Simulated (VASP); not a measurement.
A run of VASP 6.6.1 is set up as follows.

INCAR

```
SYSTEM = LiPS3
ALGO = Normal
EDIFF = 1E-6
ENCUT = 520
GGA = PE
ISIF = 2
ISMEAR = -1
LASPH = .TRUE.
LCHARG = .FALSE.
LREAL = .FALSE.
LWAVE = .FALSE.
NBANDS = 37
NELM = 60
PREC = Accurate
SIGMA = 0.02
```

File KPOINTS:

```
k-points
0
G
  5 5 5
  0 0 0
```

File POSCAR:

```
LiPS3
1.0
    5.5578000000     -3.5035000000      0.0000000000
    5.5578000000      3.5035000000      0.0000000000
   -3.7957900000      0.0000000000      5.3074400000
Li P S
2 2 6
Direct
    0.7591815267      0.2408184733      0.0000000000
    0.2408184733      0.7591815267      0.0000000000
    0.1535368370      0.1535368370      0.5780609966
    0.8464631630      0.8464631630      0.4219390034
    0.2240958698      0.7759041302      0.5000000000
    0.7759041302      0.2240958698      0.5000000000
    0.1971534084      0.1971534084      0.3187434608
    0.8028465916      0.8028465916      0.6812565392
    0.3227540115      0.3227540115      0.9408457535
    0.6772459885      0.6772459885      0.0591542465
```

Potentials or basis: VASP PAW PBE potentials, release 64 (Li_sv, P, S).

Launch:

```bash
$ cat potpaw_PBE.64/Li_sv/POTCAR potpaw_PBE.64/P/POTCAR potpaw_PBE.64/S/POTCAR > POTCAR
$ mpirun -np 1 vasp_std > vasp.out
```

(1) Predict the band gap on the k mesh.

(2) Predict the largest force.

Answers

(1) 1.75 eV (least direct gap 2.13 eV).

(2) 0.099 eV/Å.

The PBE single point behind this (10 atoms in its input) took 15 min of wall time on one MPI rank of Intel Xeon 8481C. The host was shared, so the time is rough.
